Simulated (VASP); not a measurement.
# ThH (Fm-3m) in VASP: a series of runs, part 2 of 2

VASP 6.6.1. The steps go on from the part before.

## (4) Single point, PBEsol (19.36 Å³/atom)

This run uses another cell than the first one, of 19.36 Å³/atom.

INCAR

```
SYSTEM = ThH
PREC     = Accurate       ! precision mode
ENCUT    = 500            ! plane-wave cutoff, eV
EDIFF    = 1E-6           ! SCF threshold, eV
ISMEAR   = 0              ! smearing method
SIGMA    = 0.05           ! smearing width, eV
LREAL    = .FALSE.        ! projectors in reciprocal space
LASPH    = .TRUE.         ! aspherical terms in the spheres
NELM     = 200            ! most SCF steps
ALGO     = Normal         ! electronic algorithm
ISIF     = 2              ! what is computed and relaxed
LWAVE    = .FALSE.        ! write WAVECAR
LCHARG   = .FALSE.        ! write CHGCAR
GGA      = PS             ! functional
NBANDS   = 14             ! bands
GGA_COMPAT= .FALSE.      
LMAXMIX  = 6              ! l up to which the mixer works
```

KPOINTS

```
regular mesh
0
G
  6 6 6
  0 0 0
```

POSCAR

```
ThH
1.0
    0.0000000000      2.6850958217      2.6850958217
    2.6850958217      0.0000000000      2.6850958217
    2.6850958217      2.6850958217      0.0000000000
Th H
1 1
Direct
    0.5000000000      0.5000000000      0.5000000000
    0.0000000000      0.0000000000      0.0000000000
```

Potentials or basis: VASP PAW PBE potentials, release 64 (Th, H).

Started as:

```
> cat potpaw_PBE.64/Th/POTCAR potpaw_PBE.64/H/POTCAR > POTCAR
> mpirun -np 1 vasp_std > vasp.out
```

OUTCAR:

```text
SYSTEM = ThH
   PREC = Accurate
   ENCUT = 500
   EDIFF = 1E-6
   ISMEAR = 0
   LREAL = .FALSE.
   LASPH = .TRUE.
   NELM = 200
   ISIF = 2
   GGA = PS

 ion  position               nearest neighbor table
   1  0.500  0.500  0.500-
   2  0.000  0.000  0.000-

  LATTYP: Found a face centered cubic cell.
 ALAT       =     5.3701916434

  Lattice vectors:

 A1 = (   0.0000000000,   2.6850958217,   2.6850958217)
[... 444 lines left out ...]
     13       9.1386      0.00000
     14       9.4935      0.00000

------------------------ aborting loop because EDIFF is reached ----------------------------------------

  FORCE on cell =-STRESS in cart. coord.  units (eV):
  Direction    XX          YY          ZZ          XY          YZ          ZX
  --------------------------------------------------------------------------------------
  -------------------------------------------------------------------------------------
  Total       -2.3718532     -2.3718532     -2.3718532     -0.0000000      0.0000000      0.0000000
  in kB      -98.1497124    -98.1497124    -98.1497124     -0.0000000      0.0000000      0.0000000
  external PRESSURE =     -98.1497124 kB  Pullay stress =       0.0000000 kB

 VOLUME and BASIS-vectors are now :
 -----------------------------------------------------------------------------
  energy-cutoff  :      500.00
  volume of cell :       38.72
      direct lattice vectors                 reciprocal lattice vectors
     0.000000000  2.685095822  2.685095822    -0.186213094  0.186213094  0.186213094
     2.685095822  0.000000000  2.685095822     0.186213094 -0.186213094  0.186213094
     2.685095822  2.685095822  0.000000000     0.186213094  0.186213094 -0.186213094

 POSITION                                       TOTAL-FORCE (eV/Angst)
 -----------------------------------------------------------------------------------
      2.68510      2.68510      2.68510         0.000000     -0.000000     -0.000000
      0.00000      0.00000      0.00000        -0.000000      0.000000      0.000000
 -----------------------------------------------------------------------------------
    total drift:                                0.000000      0.000000      0.000000

  FREE ENERGIE OF THE ION-ELECTRON SYSTEM (eV)
  ---------------------------------------------------
  free  energy   TOTEN  =       -11.8653519335 eV

  energy  without entropy=      -11.8628557681  energy(sigma->0) =      -11.86410385
```

OSZICAR:

```text
N       E                     dE             d eps       ncg     rms          rms(c)
DAV:   1     0.864141785783E+02    0.86414E+02   -0.49934E+03   448   0.784E+02
DAV:   2    -0.534675725745E+01   -0.91761E+02   -0.88029E+02   526   0.186E+02
DAV:   3    -0.128046326505E+02   -0.74579E+01   -0.73441E+01   696   0.596E+01
DAV:   4    -0.130948380486E+02   -0.29021E+00   -0.28938E+00   616   0.941E+00
DAV:   5    -0.130998138602E+02   -0.49758E-02   -0.49754E-02   650   0.107E+00    0.226E+01
DAV:   6    -0.120350375547E+02    0.10648E+01   -0.20548E+00   656   0.729E+00    0.170E+01
DAV:   7    -0.119057474425E+02    0.12929E+00   -0.17637E+00   712   0.700E+00    0.628E+00
DAV:   8    -0.118893254212E+02    0.16422E-01   -0.55073E-01   674   0.435E+00    0.843E-01
DAV:   9    -0.118652231221E+02    0.24102E-01   -0.10380E-01   674   0.188E+00    0.894E-02
DAV:  10    -0.118653463115E+02   -0.12319E-03   -0.12264E-03   526   0.267E-01    0.132E-01
DAV:  11    -0.118653540177E+02   -0.77062E-05   -0.41431E-05   690   0.387E-02    0.301E-02
DAV:  12    -0.118653520370E+02    0.19807E-05   -0.40992E-06   678   0.137E-02    0.176E-02
DAV:  13    -0.118653519335E+02    0.10343E-06   -0.13017E-06   592   0.709E-03
   1 F= -.11865352E+02 E0= -.11864104E+02  d E =-.249617E-02
```

It took 9 s on 1 thread of AMD EPYC 7R13 (Zen 3), shared host; peak memory 0.14 GiB.

What came out:

| Property | Result |
| --- | --- |
| Free energy | -11.8654 eV |
| Pressure | -9.8 GPa |
| Band gap on the k mesh | zero (an odd number of electrons rules out a gap without spin polarisation) |

Levels at points of the mesh, in eV from the Fermi level:
```csv
k point,band 2,band 3,band 4,band 5,band 6,band 7,band 8,band 9,band 10,band 11
"(0.00, 0.00, 0.00)",-17.20,-17.20,-17.20,-7.15,0.63,0.82,0.82,0.82,1.30,1.30
"(0.50, 0.00, 0.00)",-18.70,-17.38,-17.38,-3.63,-3.09,0.28,0.28,1.13,1.53,1.53
"(0.50, 0.50, 0.00)",-18.53,-17.72,-17.72,-6.18,-2.15,1.56,1.56,1.59,1.71,2.29
```

Caveat: the cell stands under tension; the PAW data sets were made with another functional, which shifts forces and pressure a little; spin-orbit coupling is left out, which moves the levels of the heavy elements; an odd number of electrons without spin polarisation forces a metal; a magnetic or distorted state may lie lower.

## (5) Overview

| cell | gap on the mesh (eV) | pressure (GPa) |
| --- | --- | --- |
| a = 3.670 Å, angles 60.0°, 2 atoms | none | -3.1 |
| a = 3.622 Å, angles 60.0°, 2 atoms | none | 0.1 |
| a = 3.797 Å, angles 60.0°, 2 atoms | none | -9.8 |

Alike in all rows: task single point; level PBEsol; potentials or basis VASP PAW PBE potentials, release 64 (Th, H); no spin polarisation; k mesh 6 × 6 × 6; cutoff (eV) 500; smearing gaussian 0.05 eV.

Caveats: the PAW data sets were made with another functional, which shifts forces and pressure a little; spin-orbit coupling is left out, which moves the levels of the heavy elements; an odd number of electrons without spin polarisation forces a metal; a magnetic or distorted state may lie lower; the cell stands under tension (at least some runs).

Absolute energies hang on the potentials; compare differences alone.
